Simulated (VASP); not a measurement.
ZnCu, 2 atoms in the cell. It takes space group Pm-3m (No. 221, cubic). Conventional cell: a = 3.003 Å, b = 3.003 Å, c = 3.003 Å, α = 90.00°, β = 90.00°, γ = 90.00°. Within 3.4 Å of Zn (site symmetry m-3m) lie 8 Cu at 2.60 Å and 6 Zn at 3.00 Å. Within 3.4 Å of Cu (site symmetry m-3m) lie 8 Zn at 2.60 Å and 6 Cu at 3.00 Å. 

```yaml
Program: VASP 6.6.1
Task: single point
Functional: PBE
Potentials_or_basis: VASP PAW PBE potentials, release 64 (Zn, Cu)
Cutoff: 520 eV
k_mesh: 14 × 14 × 14
Occupations: fermi-dirac, width 0.08 eV
Spin: no spin polarisation
Dipole_correction: no
Further_INCAR_settings: ALGO = Normal; EDIFF = 1e-06; NBANDS = 18
```

Potentials or basis: VASP PAW PBE potentials, release 64 (Zn, Cu).

Command:

```console
$ cat potpaw_PBE.64/Zn/POTCAR potpaw_PBE.64/Cu/POTCAR > POTCAR
$ mpirun -np 1 vasp_std > vasp.out
```

Hardware: 1 thread of AMD EPYC 7R13 Processor (Zen 3) (shared host).

**Question.** Estimate the wall time of this run.

**Answer.** Run time: 34 s on 1 thread of AMD EPYC 7R13 Processor (Zen 3), with other jobs on the host, peak memory 0.15 GiB. Counts: scf iterations 13, k points 120.
